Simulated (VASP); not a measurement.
# In2O3 (Ia-3) in VASP: relaxation of cell and atoms with LDA

Aim: the relaxation of cell and atoms of In2O3 with LDA.

All numbers are computed with VASP 6.6.1; they aren't measurements. Logs are shortened: lines on timing, memory, paths and dates and some standing lists are left out, and cuts for length are marked.

## 1. The cell of the first run

It takes space group Ia-3 (No. 206, cubic). The conventional cell has a = 10.117 Å, b = 10.117 Å, c = 10.117 Å, α = 90.00°, β = 90.00°, γ = 90.00°. In (site symmetry -3) has 6 O at 2.16 Å within 2.9 Å. Within 2.8 Å of In (site symmetry 2) lie 6 O at 2.13 to 2.25 Å. O (site symmetry 1) has 4 In at 2.13 to 2.25 Å and 5 O at 2.80 to 2.91 Å within 3.0 Å.

## 2. Relaxation of cell and atoms, LDA

The input, INCAR:

```
SYSTEM = In2O3
PREC     = Accurate       ! precision mode
ENCUT    = 600            ! plane-wave cutoff, eV
EDIFF    = 1E-6           ! SCF threshold, eV
ISMEAR   = 0              ! smearing method
SIGMA    = 0.01           ! smearing width, eV
LREAL    = Auto         
LASPH    = .TRUE.         ! aspherical terms in the spheres
NELM     = 60             ! most SCF steps
ALGO     = Normal         ! electronic algorithm
ISIF     = 3              ! what is computed and relaxed
LWAVE    = .FALSE.        ! write WAVECAR
LCHARG   = .FALSE.        ! write CHGCAR
IBRION   = 2              ! ionic algorithm
NSW      = 80             ! ionic steps
EDIFFG   = -0.01          ! ionic threshold
LUSENCCL = .FALSE.
```

The input, KPOINTS:

```
Automatic mesh
0
G
  2 2 2
  0 0 0
```

The input, POSCAR:

```
In2O3
1.0
   -5.0585000000      5.0585000000      5.0585000000
    5.0585000000     -5.0585000000      5.0585000000
    5.0585000000      5.0585000000     -5.0585000000
In O
16 24
Direct
    0.5000000000      0.5000000000      0.5000000000
    0.5000000000      0.0000000000      0.0000000000
    0.0000000000      0.5000000000      0.0000000000
    0.0000000000      0.0000000000      0.5000000000
    0.2500000000      0.7163000000      0.4663000000
    0.7500000000      0.7837000000      0.0337000000
    0.4663000000      0.2500000000      0.7163000000
    0.0337000000      0.7500000000      0.7837000000
    0.7163000000      0.4663000000      0.2500000000
    0.7837000000      0.0337000000      0.7500000000
    0.7500000000      0.2837000000      0.5337000000
    0.2500000000      0.2163000000      0.9663000000
    0.5337000000      0.7500000000      0.2837000000
    0.9663000000      0.2500000000      0.2163000000
    0.2837000000      0.5337000000      0.7500000000
    0.2163000000      0.9663000000      0.2500000000
    0.5354000000      0.7708000000      0.5470000000
    0.7238000000      0.9884000000      0.9530000000
    0.9646000000      0.5116000000      0.2354000000
    0.7762000000      0.7292000000      0.2646000000
    0.5470000000      0.5354000000      0.7708000000
    0.9530000000      0.7238000000      0.9884000000
    0.2354000000      0.9646000000      0.5116000000
    0.2646000000      0.7762000000      0.7292000000
    0.7708000000      0.5470000000      0.5354000000
    0.9884000000      0.9530000000      0.7238000000
    0.5116000000      0.2354000000      0.9646000000
    0.7292000000      0.2646000000      0.7762000000
    0.4646000000      0.2292000000      0.4530000000
    0.2762000000      0.0116000000      0.0470000000
    0.0354000000      0.4884000000      0.7646000000
    0.2238000000      0.2708000000      0.7354000000
    0.4530000000      0.4646000000      0.2292000000
    0.0470000000      0.2762000000      0.0116000000
    0.7646000000      0.0354000000      0.4884000000
    0.7354000000      0.2238000000      0.2708000000
    0.2292000000      0.4530000000      0.4646000000
    0.0116000000      0.0470000000      0.2762000000
    0.4884000000      0.7646000000      0.0354000000
    0.2708000000      0.7354000000      0.2238000000
```

Potentials or basis: VASP PAW LDA potentials, release 64 (In_d, O).

On the command line:

```
> cat potpaw_LDA.64/In_d/POTCAR potpaw_LDA.64/O/POTCAR > POTCAR
> mpirun -np 1 vasp_std > vasp.out
```

OUTCAR:

```text
SYSTEM = In2O3
   PREC = Accurate
   ENCUT = 600
   EDIFF = 1E-6
   ISMEAR = 0
   LREAL = Auto
   LASPH = .TRUE.
   NELM = 60
   ISIF = 3
   IBRION = 2
   NSW = 80
   EDIFFG = -0.01

 ion  position               nearest neighbor table
   1  0.500  0.500  0.500-  17 2.16  21 2.16  25 2.16  29 2.16  33 2.16  37 2.16   5 3.34   7 3.34
                             9 3.34  11 3.34  13 3.34  15 3.34   8 3.83  10 3.83   6 3.83  12 3.83
   2  0.500  0.000  0.000-  18 2.16  30 2.16  27 2.16  39 2.16  36 2.16  24 2.16   6 3.34   8 3.34
                             9 3.34  12 3.34  14 3.34  15 3.34  13 3.83   7 3.83  10 3.83  16 3.83
   3  0.000  0.500  0.000-  22 2.16  34 2.16  31 2.16  19 2.16  28 2.16  40 2.16   5 3.34   8 3.34
                            10 3.34  11 3.34  14 3.34  16 3.34  12 3.83   9 3.83  15 3.83   6 3.83
   4  0.000  0.000  0.500-  26 2.16  38 2.16  20 2.16  32 2.16  35 2.16  23 2.16   6 3.34   7 3.34
                            10 3.34  12 3.34  13 3.34  16 3.34   5 3.83   8 3.83  14 3.83  15 3.83
   5  0.250  0.716  0.466-  23 2.13  24 2.13  19 2.19  17 2.19  37 2.25  40 2.25   1 3.34   3 3.34
                            15 3.36  14 3.36  13 3.36  16 3.36   2 3.83   4 3.83   7 3.84   8 3.84
   6  0.750  0.784  0.034-  21 2.13  22 2.13  18 2.19  20 2.19  38 2.25  39 2.25   2 3.34   4 3.34
                            16 3.36  14 3.36  15 3.36  13 3.36   3 3.83   1 3.83   7 3.84   8 3.84
   7  0.466  0.250  0.716-  27 2.13  28 2.13  23 2.19  21 2.19  29 2.25  32 2.25   1 3.34   4 3.34
                            15 3.36  16 3.36  11 3.36  12 3.36   2 3.83   3 3.83   6 3.84   9 3.84
   8  0.034  0.750  0.784-  25 2.13  26 2.13  22 2.19  24 2.19  30 2.25  31 2.25   2 3.34   3 3.34
                            15 3.36  16 3.36  11 3.36  12 3.36   4 3.83   1 3.83   9 3.84  10 3.84
   9  0.716  0.466  0.250-  19 2.13  20 2.13  27 2.19  25 2.19  33 2.25  36 2.25   1 3.34   2 3.34
[... 37 lines left out ...]
  39  0.488  0.765  0.035-  13 2.13   2 2.16  15 2.19   6 2.25
  40  0.271  0.735  0.224-  13 2.13   3 2.16  16 2.19   5 2.25

  LATTYP: Found a body centered cubic cell.
 ALAT       =    10.1170000000

  Lattice vectors:

 A1 = (  -5.0585000000,   5.0585000000,   5.0585000000)
 A2 = (   5.0585000000,  -5.0585000000,   5.0585000000)
 A3 = (   5.0585000000,   5.0585000000,  -5.0585000000)

Analysis of symmetry for initial positions (statically):
=====================================================================
 Subroutine PRICEL returns:
 Original cell was already a primitive cell.

 Routine SETGRP: Setting up the symmetry group for a
 body centered cubic supercell.

 Subroutine GETGRP returns: Found 24 space group operations
 (whereof  6 operations were pure point group operations)
 out of a pool of 48 trial point group operations.

The static configuration has the point symmetry S_6 .
 The point group associated with its full space group is T_h .

Analysis of symmetry for dynamics (positions and initial velocities):
=====================================================================
 Subroutine PRICEL returns:
 Original cell was already a primitive cell.

[... 183 lines left out ...]
  volume/ion in A,a.u.               =      12.94        87.35
  Fermi-wavevector in a.u.,A,eV,Ry     =   1.439508  2.720275 28.193750  2.072182
  Thomas-Fermi vector in A             =   2.558355
   LORBIT       =      0    0 simple, 1 ext, 2 COOP (PROOUT), +10 PAW based schemes
   GGA     = CA    functional components
   LHFCALC =     F    Hartree Fock is set to
   AEXX    =    0.0000 exact exchange contribution
   IVDW    =     0    specifies the selected vdW correction
   LEPSILON=     F    determine dielectric tensor
   LRPA    =     F    only Hartree local field effects (RPA)
 conjugate gradient relaxation of ions
 non-spin polarized calculation
 Gauss-broadening in eV      SIGMA  =   0.01
  energy-cutoff  :      600.00
  volume of cell :      517.76
 maximum number of plane-waves:     17357
 NGX is ok and might be reduce to    70

--------------------------------------- Ionic step        1  -------------------------------------------

 number of electron     352.0000043 magnetization

 Free energy of the ion-electron system (eV)
  ---------------------------------------------------
  ext. energy  EPLUGINS =         0.00000000
  ---------------------------------------------------
  free energy    TOTEN  =      -255.50132987 eV

  energy without entropy =     -255.50132987  energy(sigma->0) =     -255.50132987

------------------------ aborting loop because EDIFF is reached ----------------------------------------

  FORCE on cell =-STRESS in cart. coord.  units (eV):
  Direction    XX          YY          ZZ          XY          YZ          ZX
  --------------------------------------------------------------------------------------
  -------------------------------------------------------------------------------------
  Total       -9.1391493     -9.1391493     -9.1391493     -0.0000000     -0.0000000      0.0000000
  in kB      -28.2807617    -28.2807617    -28.2807617     -0.0000000     -0.0000000      0.0000000
  external PRESSURE =     -28.2807617 kB  Pullay stress =       0.0000000 kB
[... 579 lines left out ...]
--------------------------------------- Ionic step        9  -------------------------------------------

 number of electron     352.0000116 magnetization

 Free energy of the ion-electron system (eV)
  ---------------------------------------------------
  ext. energy  EPLUGINS =         0.00000000
  ---------------------------------------------------
  free energy    TOTEN  =      -255.68494652 eV

  energy without entropy =     -255.68494652  energy(sigma->0) =     -255.68494652

 E-fermi :   5.4351     XC(G=0): -11.6296

 val. band max:        5.3876679035   @ k =   0.0000   0.0000   0.0000
 cond. band min:       6.5605881945   @ k =   0.0000   0.0000   0.0000
 fundamental gap:      1.1729202910
 Fermi energy:         5.4350916440

 k-point     1 :       0.0000    0.0000    0.0000
  band No.  band energies     occupation
      1     -12.3178      2.00000
      2     -11.6448      2.00000
      3     -11.6448      2.00000
      4     -11.5683      2.00000
      5     -11.5683      2.00000
      6     -11.5683      2.00000
[... 562 lines left out ...]
    187      11.8068      0.00000
    188      11.9998      0.00000
 [bands above 188 left out]

------------------------ aborting loop because EDIFF is reached ----------------------------------------

  FORCE on cell =-STRESS in cart. coord.  units (eV):
  Direction    XX          YY          ZZ          XY          YZ          ZX
  --------------------------------------------------------------------------------------
  -------------------------------------------------------------------------------------
  Total        0.1690197      0.1690197      0.1690197     -0.0000000     -0.0000000      0.0000000
  in kB        0.5303794      0.5303794      0.5303794     -0.0000000     -0.0000000      0.0000000
  external PRESSURE =       0.5303794 kB  Pullay stress =       0.0000000 kB
[... 55 lines left out ...]
  FREE ENERGIE OF THE ION-ELECTRON SYSTEM (eV)
  ---------------------------------------------------
  free  energy   TOTEN  =      -255.6849465232 eV

  energy  without entropy=     -255.6849465232  energy(sigma->0) =     -255.68494652

 reached required accuracy - stopping structural energy minimisation
```

Wall time 9.9 min (1 × NVIDIA H100 80GB with 1 thread of AMD EPYC 7R13 (Zen 3), shared host); peak memory 1.7 GiB.

Results:

* Free energy: -255.6849 eV
* Relaxed volume: 12.76 Å³/atom
* Relaxed cell: a = 8.721 Å, b = 8.721 Å, c = 8.721 Å, α = 109.47°, β = 109.47°, γ = 109.47°
* Space group after relaxing (to 0.1 Å): Ia-3 (No. 206)
* Energy gained by relaxing: 4.6 meV/atom
* Ionic steps: 9
* Pressure after relaxing: 0.1 GPa
* Largest force after relaxing: 0.009 eV/Å
* Band gap on the k mesh: 1.17 eV

Forces in eV/Å, atoms in the order of the input:
```
In   0.000  0.000  0.000
In   0.000  0.000  0.000
In   0.000  0.000  0.000
In   0.000  0.000  0.000
In  -0.007  0.000  0.000
In   0.007  0.000  0.000
In   0.000 -0.007  0.000
In   0.000  0.007  0.000
In   0.000  0.000 -0.007
In   0.000  0.000  0.007
In   0.007  0.000  0.000
In  -0.007  0.000  0.000
In   0.000  0.007  0.000
In   0.000 -0.007  0.000
In   0.000  0.000  0.007
In   0.000  0.000 -0.007
O    0.000  0.008  0.005
O    0.000 -0.008  0.005
O    0.000 -0.008 -0.005
O    0.000  0.008 -0.005
O    0.005  0.000  0.008
O    0.005  0.000 -0.008
O   -0.005  0.000 -0.008
O   -0.005  0.000  0.008
O    0.008  0.005  0.000
O   -0.008  0.005  0.000
O   -0.008 -0.005  0.000
O    0.008 -0.005  0.000
O    0.000 -0.008 -0.005
O    0.000  0.008 -0.005
O    0.000  0.008  0.005
O    0.000 -0.008  0.005
O   -0.005  0.000 -0.008
O   -0.005  0.000  0.008
O    0.005  0.000  0.008
O    0.005  0.000 -0.008
O   -0.008 -0.005  0.000
O    0.008 -0.005  0.000
O    0.008  0.005  0.000
O   -0.008  0.005  0.000
```

The path:
| step | energy change (eV) | largest force (eV/Å) | pressure (GPa) | volume (Å³) |
| --- | --- | --- | --- | --- |
| 1 | 0.0000 | 0.3667 | -2.83 | 517.76 |
| 2 | -0.0689 | 0.0739 | 3.41 | 500.82 |
| 3 | -0.1354 | 0.1986 | 0.72 | 507.74 |
| 4 | -0.1731 | 0.0792 | 0.19 | 509.70 |
| 5 | -0.1756 | 0.0816 | 0.01 | 510.33 |
| 6 | -0.1812 | 0.0412 | -0.02 | 510.65 |
| 7 | -0.1823 | 0.0404 | -0.07 | 511.01 |
| 8 | -0.1826 | 0.0308 | -0.06 | 510.90 |
| 9 | -0.1836 | 0.0091 | 0.05 | 510.58 |

Final structure:
```
In O
1.0
    -5.03501    5.03501    5.03501
     5.03501   -5.03501    5.03501
     5.03501    5.03501   -5.03501
In O
16 24
Direct
  0.50000 0.50000 0.50000
  0.50000 0.00000 0.00000
  0.00000 0.50000 0.00000
  0.00000 0.00000 0.50000
  0.25000 0.71671 0.46671
  0.75000 0.78329 0.03329
  0.46671 0.25000 0.71671
  0.03329 0.75000 0.78329
  0.71671 0.46671 0.25000
  0.78329 0.03329 0.75000
  0.75000 0.28329 0.53329
  0.25000 0.21671 0.96671
  0.53329 0.75000 0.28329
  0.96671 0.25000 0.21671
  0.28329 0.53329 0.75000
  0.21671 0.96671 0.25000
  0.53580 0.77194 0.54442
  0.72752 0.99138 0.95558
  0.96420 0.50862 0.23614
  0.77248 0.72806 0.26386
  0.54442 0.53580 0.77194
  0.95558 0.72752 0.99138
  0.23614 0.96420 0.50862
  0.26386 0.77248 0.72806
  0.77194 0.54442 0.53580
  0.99138 0.95558 0.72752
  0.50862 0.23614 0.96420
  0.72806 0.26386 0.77248
  0.46420 0.22806 0.45558
  0.27248 0.00862 0.04442
  0.03580 0.49138 0.76386
  0.22752 0.27194 0.73614
  0.45558 0.46420 0.22806
  0.04442 0.27248 0.00862
  0.76386 0.03580 0.49138
  0.73614 0.22752 0.27194
  0.22806 0.45558 0.46420
  0.00862 0.04442 0.27248
  0.49138 0.76386 0.03580
  0.27194 0.73614 0.22752
```

Levels at points of the mesh, in eV from the valence-band top:
| k point | band 174 | band 175 | band 176 | band 177 | band 178 | band 179 |
| --- | --- | --- | --- | --- | --- | --- |
| (0.00, 0.00, 0.00) | 0.00 | 0.00 | 0.00 | 1.17 | 5.49 | 5.49 |
| (0.50, 0.00, 0.00) | -0.16 | -0.04 | -0.04 | 3.25 | 3.25 | 4.99 |
| (0.50, 0.50, 0.50) | -0.24 | -0.24 | -0.17 | 4.11 | 4.11 | 4.11 |

Caveat: the k points lie up to 0.44 Å⁻¹ apart in the final cell; spin-orbit coupling is left out, which moves the levels of the heavy elements. Expect the measured gap to be larger: semilocal functionals such as LDA lack the derivative discontinuity.
